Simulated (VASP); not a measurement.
Crystal: P.

```xyz
4
Lattice="1.6602 -5.6151 0.0000 1.6602 5.6151 0.0000 0.0000 0.0000 4.5442" Properties=species:S:1:pos:R:3 pbc="T T T"
P     1.6602    4.5542    4.1541
P     1.6602   -1.0609    2.6622
P     1.6602   -4.5542    0.3901
P     1.6602    1.0609    1.8820
```

Base run:

* Program: VASP 6.6.1
* Functional: PBE
* Potentials or basis: VASP PAW PBE potentials, release 64 (P)
* Cutoff: 520 eV
* k mesh: 6 × 6 × 4
* Occupations: fermi-dirac, width 0.05 eV
* Spin: no spin polarisation

Its results: band gap on the k mesh 0.14 eV; pressure -0.3 GPa; largest force 0.051 eV/Å.

Question: The run is repeated on the same cell with these changes: k mesh from 6 × 6 × 4 to 9 × 9 × 7; further incar settings from ALGO = Normal; EDIFF = 1e-07; NBANDS = 18 to ALGO = Normal; EDIFF = 1e-06; NBANDS = 18. What comes out?

Answer: Band gap on the k mesh 0.24 eV; pressure -0.4 GPa; largest force 0.055 eV/Å.

A k mesh can miss the band edges.

Time and hardware: of two timed runs behind this (PBE single point; inputs of 4 atoms), the shorter took 2 min of wall time and the longer 4.6 min, on one MPI rank of Intel Xeon 8259CL. Launch command: `mpirun -np 1 vasp_std > vasp.out`. The hosts were shared with other jobs.
